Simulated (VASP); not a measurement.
# CsRe3: single point with PBE+D3(BJ)

The system is CsRe3.

```xyz
4
Lattice="0.0000 3.2549 3.2549 3.2549 0.0000 3.2549 3.2549 3.2549 0.0000" Properties=species:S:1:pos:R:3 pbc="T T T"
Cs    0.0000    0.0000    0.0000
Re    3.2549    3.2549    3.2549
Re    1.6275    1.6275    1.6275
Re    4.8824    4.8824    4.8824
```

```
Program                : VASP 6.6.1
Task                   : single point
Functional             : PBE
Dispersion             : D3(BJ)
Potentials or basis    : VASP PAW PBE potentials, release 64 (Cs_sv, Re)
Cutoff                 : 600 eV
k mesh                 : 6 × 6 × 6
Occupations            : gaussian, width 0.1 eV
Spin                   : no spin polarisation
Dipole correction      : no
Further INCAR settings : ALGO = Normal; EDIFF = 1e-06; NBANDS = 23
```

```json
{
 "Pressure": "2.9 GPa",
 "Band gap on the k mesh": "zero (bands 15 and 16 overlap by 1.47 eV)",
 "Dispersion energy per atom": "-0.567 eV"
}
```

Levels at points of the mesh, in eV from the Fermi level:
| k point | band 13 | band 14 | band 15 | band 16 | band 17 | band 18 |
| --- | --- | --- | --- | --- | --- | --- |
| (0.00, 0.00, 0.00) | -0.54 | -0.52 | -0.52 | -0.52 | 1.09 | 1.09 |
| (0.50, 0.00, 0.00) | -2.13 | -1.16 | -1.16 | -0.92 | 0.86 | 0.86 |
| (0.50, 0.50, 0.00) | -1.36 | -0.88 | -0.08 | 0.56 | 0.83 | 0.83 |

Run time: 51 s on 1 thread of Intel Xeon 8481C, on a shared host, peak memory 0.25 GiB.

Caveat: spin-orbit coupling is left out, which moves the levels of the heavy elements.
